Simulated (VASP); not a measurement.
A run of VASP 6.6.1:

The input INCAR:

```
SYSTEM = B
ALGO = Normal
EDIFF = 1E-6
ENCUT = 500
GGA = CA
GGA_COMPAT = .False.
ISIF = 2
ISMEAR = -1
LASPH = .True.
LCHARG = .False.
LREAL = .False.
LWAVE = .False.
NBANDS = 10
NELM = 120
PREC = Accurate
SIGMA = 0.01
```

The input KPOINTS:

```
k-points
0
Gamma
  9 9 7
  0 0 0
```

The input POSCAR:

```
B
1.0
    3.0850000000      0.0000000000      0.0000000000
   -1.5425000000      2.6716880000      0.0000000000
    0.0000000000      0.0000000000      3.5230000000
B
2
Direct
    0.3333333333      0.6666666667      0.5000000000
    0.6666666667      0.3333333333      0.5000000000
```

Potentials or basis: VASP PAW LDA potentials, release 64 (B).

Run with:

```console
$ cat potpaw_LDA.64/B/POTCAR > POTCAR
$ mpirun -np 1 vasp_std > vasp.out
```

Hardware: 1 thread of Intel Xeon 8481C, on a shared host.

Question: Estimate the wall time of this run.

Answer: Run time: 8.3 s on 1 thread of Intel Xeon 8481C, on a shared host, peak memory 0.13 GiB. Counts: scf iterations 12, k points 48.
